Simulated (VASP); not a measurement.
A run of VASP 6.6.1 is set up as follows.

File INCAR:

```
SYSTEM = TePdS
PREC = Accurate
ENCUT = 520
EDIFF = 1E-6
ISMEAR = 0
SIGMA = 0.01
LREAL = .FALSE.
LASPH = .TRUE.
NELM = 80
ALGO = Normal
ISIF = 2
LWAVE = .FALSE.
LCHARG = .TRUE.
LDIPOL = .TRUE.
IDIPOL = 3
DIPOL = 0.5 0.5 0.298
LELF = .TRUE.
LVHAR = .TRUE.
LVACPOTAV = .TRUE.
NBANDS = 18
```

Contents of KPOINTS:

```
Automatic mesh
0
G
  12 12 1
  0 0 0
```

The input POSCAR:

```
TePdS
1.0
    3.7621815167      0.0000000000      0.0000000000
   -1.8810907584      3.2581447671      0.0000000000
    0.0000000000      0.0000000000     30.1798613056
Pd S Te
1 1 1
Direct
    0.0000000000      0.0000000000      0.3011075238
    0.3333333333      0.6666666667      0.3405469110
    0.6666666667      0.3333333333      0.2529818834
```

Potentials or basis: VASP PAW LDA potentials, release 64 (Pd, S, Te).

Command:

```bash
$ cat potpaw_LDA.64/Pd/POTCAR potpaw_LDA.64/S/POTCAR potpaw_LDA.64/Te/POTCAR > POTCAR
$ mpirun -np 1 vasp_std > vasp.out
```

What does it give for the band gap on the k mesh?

0.37 eV (least direct gap 0.94 eV).

Predict the largest force.

0.603 eV/Å.

Forces in eV/Å, atoms in the order of the input:
```
Pd   0.000  0.000  0.060
S    0.000  0.000 -0.603
Te   0.000  0.000  0.543
```

Caveat: spin-orbit coupling is left out, which moves the levels of the heavy elements.

The LDA single point behind this (3 atoms in its input) took 2.1 min (wall time) on one MPI rank of Intel Xeon 6975P-C (Granite Rapids). The host was shared with other jobs.
